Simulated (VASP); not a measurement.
# Sr (P6_3/mmc) in VASP: a series of runs, part 2 of 2

VASP 6.6.1. Earlier steps stand in the parts before.

## (5) Single point, r2SCAN (strain -0.030 along x and y, +0.030 along z)

The input, POSCAR:

```
Sr
1.0
    4.1807002141      0.0000000000      0.0000000000
   -2.0903501071      3.6205925910      0.0000000000
    0.0000000000      0.0000000000      7.2615000000
Sr
2
Direct
    0.3333333333      0.6666666667      0.2500000000
    0.6666666667      0.3333333333      0.7500000000
```

The input, INCAR.step1:

```
SYSTEM = Sr
ALGO = Normal ; EDIFF = 1E-4
ENCUT = 520 ; GGA = PE
ISMEAR = 0 ; LASPH = .TRUE.
LCHARG = .FALSE. ; LREAL = .FALSE.
LWAVE = .TRUE. ; NBANDS = 17
NELM = 60 ; PREC = Accurate
SIGMA = 0.15
```

The input, INCAR.step2:

```
SYSTEM = Sr
ALGO = Normal ; EDIFF = 1E-6
ENCUT = 520 ; ISIF = 2
ISMEAR = 0 ; ISTART = 1
LASPH = .TRUE. ; LCHARG = .FALSE.
LMIXTAU = .TRUE. ; LREAL = .FALSE.
LWAVE = .FALSE. ; METAGGA = R2SCAN
NBANDS = 17 ; NELM = 60
PREC = Accurate ; SIGMA = 0.15
```

The input, KPOINTS:

```
k-points
0
G
  12 12 8
  0 0 0
```

Potentials or basis: VASP PAW PBE potentials, release 64 (Sr_sv).

On the command line:

```bash
$ cat potpaw_PBE.64/Sr_sv/POTCAR > POTCAR
$ cp INCAR.step1 INCAR
$ mpirun -np 1 vasp_std > vasp.out
$ cp INCAR.step2 INCAR
$ mpirun -np 1 vasp_std > vasp.out
```

OUTCAR:

```text
SYSTEM = Sr
   EDIFF = 1E-6
   ENCUT = 520
   ISIF = 2
   ISMEAR = 0
   ISTART = 1
   LASPH = .TRUE.
   LREAL = .FALSE.
   METAGGA = R2SCAN
   NELM = 60
   PREC = Accurate

 ion  position               nearest neighbor table
   1  0.333  0.667  0.250-   2 4.36   2 4.36   2 4.36   2 4.36   2 4.36   2 4.36
   2  0.667  0.333  0.750-   1 4.36   1 4.36   1 4.36   1 4.36   1 4.36   1 4.36

  LATTYP: Found a hexagonal cell.
 ALAT       =     4.1807002141
 C/A-ratio  =     1.7369099979

  Lattice vectors:

 A1 = (   4.1807002141,   0.0000000000,   0.0000000000)
 A2 = (  -2.0903501071,   3.6205925910,   0.0000000000)
 A3 = (   0.0000000000,   0.0000000000,   7.2615000000)

Analysis of symmetry for initial positions (statically):
=====================================================================
 Subroutine PRICEL returns:
 Original cell was already a primitive cell.

 Routine SETGRP: Setting up the symmetry group for a
 hexagonal supercell.

 Subroutine GETGRP returns: Found 24 space group operations
 (whereof 12 operations were pure point group operations)
 out of a pool of 24 trial point group operations.

The static configuration has the point symmetry D_3d.
 The point group associated with its full space group is D_6h.

Analysis of symmetry for dynamics (positions and initial velocities):
=====================================================================
 Subroutine PRICEL returns:
 Original cell was already a primitive cell.

 Routine SETGRP: Setting up the symmetry group for a
 hexagonal supercell.

 Subroutine GETGRP returns: Found 24 space group operations
 (whereof 12 operations were pure point group operations)
 out of a pool of 24 trial point group operations.

The dynamic configuration has the point symmetry D_3d.
 The point group associated with its full space group is D_6h.

 Subroutine INISYM returns: Found 24 space group operations
 (whereof 12 operations are pure point group operations),
 and found     1 'primitive' translations
[... 112 lines left out ...]
   IALGO  =     38    algorithm
   IMIX   =      4    mixing-type and parameters
     AMIX     =   0.40;   BMIX     =  1.00
     AMIX_MAG =   1.60;   BMIX_MAG =  1.00
  volume/ion in A,a.u.               =      54.96       370.87
  Fermi-wavevector in a.u.,A,eV,Ry     =   0.927683  1.753068 11.709128  0.860597
  Thomas-Fermi vector in A             =   2.053779
   LORBIT       =      0    0 simple, 1 ext, 2 COOP (PROOUT), +10 PAW based schemes
   METAGGA = R2SCAN    functional components
   LHFCALC =     F    Hartree Fock is set to
   AEXX    =    0.0000 exact exchange contribution
   IVDW    =     0    specifies the selected vdW correction
   LEPSILON=     F    determine dielectric tensor
   LRPA    =     F    only Hartree local field effects (RPA)
 non-spin polarized calculation
 Gauss-broadening in eV      SIGMA  =   0.15
  energy-cutoff  :      520.00
  volume of cell :      109.91
 maximum number of plane-waves:      2997
 NGX is ok and might be reduce to    32

 number of electron      19.9999999 magnetization

 Free energy of the ion-electron system (eV)
  ---------------------------------------------------
  ext. energy  EPLUGINS =         0.00000000
  ---------------------------------------------------
  free energy    TOTEN  =       -30.18114647 eV

  energy without entropy =      -30.15497579  energy(sigma->0) =      -30.16806113

 E-fermi :   1.6192     XC(G=0):  -7.7956

 val. band max:        1.6168378267   @ k =   0.3333   0.2500   0.2500
 cond. band min:       1.6266418561   @ k =   0.4167   0.0000   0.0000
 fundamental gap:      0.0098040294
 Fermi energy:         1.6191600920

 k-point     1 :       0.0000    0.0000    0.0000
  band No.  band energies     occupation
      1     -36.4126      2.00000
      2     -36.4012      2.00000
      3     -17.8386      2.00000
      4     -17.6925      2.00000
      5     -17.6925      2.00000
      6     -17.6732      2.00000
[... 457 lines left out ...]
      4     -17.8186      2.00000
      5     -17.7729      2.00000
      6     -17.7306      2.00000
[... 9 lines left out ...]
     16       5.2966      0.00000
     17       5.7911      0.00000

 [... further k-points ...]

------------------------ aborting loop because EDIFF is reached ----------------------------------------

  FORCE on cell =-STRESS in cart. coord.  units (eV):
  Direction    XX          YY          ZZ          XY          YZ          ZX
  --------------------------------------------------------------------------------------
  -------------------------------------------------------------------------------------
  Total        0.6483884      0.6483884     -0.2873526     -0.0000000     -0.0000000      0.0000000
  in kB        9.4512839      9.4512839     -4.1886176     -0.0000000     -0.0000000      0.0000000
  external PRESSURE =       4.9046501 kB  Pullay stress =       0.0000000 kB

 VOLUME and BASIS-vectors are now :
 -----------------------------------------------------------------------------
  energy-cutoff  :      520.00
  volume of cell :      109.91
      direct lattice vectors                 reciprocal lattice vectors
     4.180700214  0.000000000  0.000000000     0.239194381  0.138098940  0.000000000
    -2.090350107  3.620592591  0.000000000     0.000000000  0.276197881  0.000000000
     0.000000000  0.000000000  7.261500000     0.000000000  0.000000000  0.137712594

 POSITION                                       TOTAL-FORCE (eV/Angst)
 -----------------------------------------------------------------------------------
     -0.00000      2.41373      1.81537         0.000000     -0.000000      0.000000
      2.09035      1.20686      5.44613        -0.000000      0.000000      0.000000
 -----------------------------------------------------------------------------------
    total drift:                               -0.000000      0.000000     -0.000000

  FREE ENERGIE OF THE ION-ELECTRON SYSTEM (eV)
  ---------------------------------------------------
  free  energy   TOTEN  =       -30.1811464665 eV

  energy  without entropy=      -30.1549757927  energy(sigma->0) =      -30.16806113
```

Wall time 9.5 min (1 thread of Oxide Virtual Turin-like, shared host); peak memory 0.3 GiB.

What came out:

| Property | Result |
| --- | --- |
| Free energy | -30.1811 eV |
| Pressure | 0.5 GPa |
| Band gap on the k mesh | zero (bands 10 and 11 overlap by 0.53 eV) |

Stress tensor (GPa, compression positive):
```
 0.95  0.00  0.00
 0.00  0.95  0.00
 0.00  0.00 -0.42
```

Caveat: the cell differs from its parent crystal (strain -0.030 along x and y, +0.030 along z); the PAW data sets were made with another functional, which shifts forces and pressure a little.

## (6) Single point, r2SCAN (strain +0.000 along x and y, -0.030 along z)

The input, POSCAR:

```
Sr
1.0
    4.3100002207      0.0000000000      0.0000000000
   -2.1550001104      3.7325696814      0.0000000000
    0.0000000000      0.0000000000      6.8385000000
Sr
2
Direct
    0.3333333333      0.6666666667      0.2500000000
    0.6666666667      0.3333333333      0.7500000000
```

The input, INCAR.step1:

```
PREC = Accurate
ENCUT = 520
ISMEAR = 0
SIGMA = 0.15
LREAL = False
LASPH = True
NELM = 80
NBANDS = 17
GGA = PE
ALGO = Normal
EDIFF = 1E-4
LWAVE = True
LCHARG = False
```

The input, INCAR.step2:

```
PREC = Accurate
ENCUT = 520
EDIFF = 1E-7
ISMEAR = 0
SIGMA = 0.15
LREAL = False
LASPH = True
NELM = 80
ALGO = Normal
ISIF = 2
LWAVE = False
LCHARG = True
METAGGA = R2SCAN
LMIXTAU = True
LELF = True
LVHAR = True
NBANDS = 17
ISTART = 1
```

The input, KPOINTS:

```
Automatic mesh
0
Gamma
  12 12 8
```

Potentials or basis: VASP PAW PBE potentials, release 64 (Sr_sv).

On the command line:

```bash
$ cat potpaw_PBE.64/Sr_sv/POTCAR > POTCAR
$ cp INCAR.step1 INCAR
$ mpirun -np 1 vasp_std > vasp.out
$ cp INCAR.step2 INCAR
$ mpirun -np 1 vasp_std > vasp.out
```

Wall time 12 min (1 thread of Oxide Virtual Turin-like, shared host); peak memory 0.3 GiB.

The run converged. Its results:

```
Free energy            : -30.1884 eV
Pressure               : 0.5 GPa
Band gap on the k mesh : zero (bands 10 and 11 overlap by 0.42 eV)
```

Stress tensor (GPa, compression positive):
```
0.24 0.00 0.00
0.00 0.24 0.00
0.00 0.00 1.10
```

Levels at points of the mesh, in eV from the Fermi level:
| k point | band 7 | band 8 | band 9 | band 10 | band 11 | band 12 | band 13 | band 14 |
| --- | --- | --- | --- | --- | --- | --- | --- | --- |
| (0.00, 0.00, 0.00) | -19.32 | -19.31 | -3.89 | -1.04 | 0.04 | 2.54 | 2.54 | 2.77 |
| (0.50, 0.00, 0.00) | -19.36 | -19.34 | -1.19 | -0.68 | 0.11 | 0.26 | 1.47 | 2.15 |
| (0.00, 0.00, 0.50) | -19.33 | -19.33 | -2.85 | -2.85 | 1.53 | 1.53 | 2.52 | 2.52 |
| (0.50, 0.00, 0.50) | -19.36 | -19.36 | -0.81 | -0.81 | 0.15 | 0.15 | 1.54 | 1.54 |

Caveat: the cell differs from its parent crystal (strain +0.000 along x and y, -0.030 along z); the PAW data sets were made with another functional, which shifts forces and pressure a little.

## (7) Overview

| cell | gap on the mesh (eV) | pressure (GPa) |
| --- | --- | --- |
| a = 4.245, b = 4.245, c = 7.261 Å, angles 90.0, 90.0, 120.0°, 2 atoms | none | 0.1 |
| a = 4.181, b = 4.181, c = 7.156 Å, angles 90.0, 90.0, 120.0°, 2 atoms | none | 0.7 |
| a = 4.245, b = 4.245, c = 6.944 Å, angles 90.0, 90.0, 120.0°, 2 atoms | none | 0.7 |
| a = 4.181, b = 4.181, c = 7.261 Å, angles 90.0, 90.0, 120.0°, 2 atoms | none | 0.5 |
| a = 4.310, b = 4.310, c = 6.838 Å, angles 90.0, 90.0, 120.0°, 2 atoms | none | 0.5 |

Alike in all rows: task single point; level r2SCAN; potentials or basis VASP PAW PBE potentials, release 64 (Sr_sv); no spin polarisation; k mesh 12 × 12 × 8; cutoff (eV) 520; smearing gaussian 0.15 eV.

Caveats: the PAW data sets were made with another functional, which shifts forces and pressure a little.

Total energies depend on the potentials used, so only differences within one code and one set of settings carry meaning.

The gap in the log of VASP goes by the Fermi energy; the results here count the filled bands.